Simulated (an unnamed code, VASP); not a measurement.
## Cd: VASP beside the unnamed code

```
Cd
1.0
     3.76397    2.17313    7.18831
    -3.76397    2.17313    7.18831
     0.00000   -4.34626    7.18831
Cd
12
Direct
  0.09815 0.49217 0.09815
  0.09815 0.09815 0.49217
  0.49217 0.09815 0.09815
  0.90185 0.50783 0.90185
  0.50783 0.90185 0.90185
  0.90185 0.90185 0.50783
  0.24083 0.63828 0.24083
  0.24083 0.24083 0.63828
  0.63828 0.24083 0.24083
  0.75917 0.36172 0.75917
  0.36172 0.75917 0.75917
  0.75917 0.75917 0.36172
```

Alike in both runs: task relaxation of cell and atoms; functional PBE; k mesh 6 × 6 × 6; occupations gaussian, width 0.1 eV; no spin polarisation.

```csv
,VASP,unnamed code
version,VASP 6.6.1,unnamed code
potentials or method,"VASP PAW PBE potentials, release 64 (Cd)","scalar-relativistic, plane waves, PAW"
plane-wave cutoff (eV),600,420
valence electrons in the cell,144,240
```

The unnamed code gave:

- gap on the k mesh at the Fermi level, each at its own relaxed structure (eV): none
- relaxed volume (Å³/atom): 29.42
- relaxed length of the cell vector where the two differ most in proportion (Å): 8.397

Question: What did VASP give for the same quantities?

Answer: gap on the k mesh at the Fermi level, each at its own relaxed structure (eV): none; relaxed volume (Å³/atom): 29.52; relaxed length of the cell vector where the two differ most in proportion (Å): 8.398.

A gap of «none» marks a metal or a gap that the smearing closes. VASP's potentials hold 144 valence electrons a cell and the unnamed code's 240, so a difference there can come from the potentials and not from the codes.
